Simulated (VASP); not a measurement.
Write the native input for VASP 6.6.1 that does the following.

```yaml
Task: single point
Functional: PBE
Dispersion: D4
Potentials_or_basis: VASP PAW PBE potentials, release 64 (Sn_d, Te)
Cutoff: 500 eV
k_mesh: 4 × 4 × 4
Occupations: methfessel-paxton, width 0.0127 eV
Spin: no spin polarisation
Dipole_correction: no
Further_INCAR_settings: ALGO = Normal; EDIFF = 1e-06; NBANDS = 17
```

The structure of SnTe lies in POSCAR:

```
SnTe
1.0
    0.0000000000      3.1508500000      3.1508500000
    3.1508500000      0.0000000000      3.1508500000
    3.1508500000      3.1508500000      0.0000000000
Sn Te
1 1
Direct
    0.0013278984     -0.0002402277     -0.0001644463
    0.4987646174      0.5002234908      0.5001529892
```

These files were run (other wordings do the same):

INCAR

```
PREC = Accurate ; ENCUT = 500
EDIFF = 1E-6 ; ISMEAR = 1
SIGMA = 0.0127 ; LREAL = False
LASPH = True ; NELM = 120
ALGO = Normal ; ISIF = 2
LWAVE = False ; LCHARG = False
GGA = PE ; IVDW = 13
NBANDS = 17 ; GGA_COMPAT = False
```

KPOINTS

```
regular mesh
0
Gamma
  4 4 4
```

Potentials or basis: VASP PAW PBE potentials, release 64 (Sn_d, Te).

Command:

```sh
$ cat potpaw_PBE.64/Sn_d/POTCAR potpaw_PBE.64/Te/POTCAR > POTCAR
$ mpirun -np 1 vasp_std > vasp.out
```

It gave:

```
Pressure                   : -0.7 GPa
Largest force              : 0.029 eV/Å
Band gap on the k mesh     : 0.09 eV
Dispersion energy per atom : -0.440 eV
```

Caveat: the k points lie up to 0.43 Å⁻¹ apart; semilocal functionals underestimate gaps, and a narrow one can read as zero; spin-orbit coupling is left out, which moves the levels of the heavy elements.

It took 14 s on 1 thread of Intel(R) Xeon(R) Processor (Emerald Rapids), with other jobs on the host, peak memory 0.19 GiB.
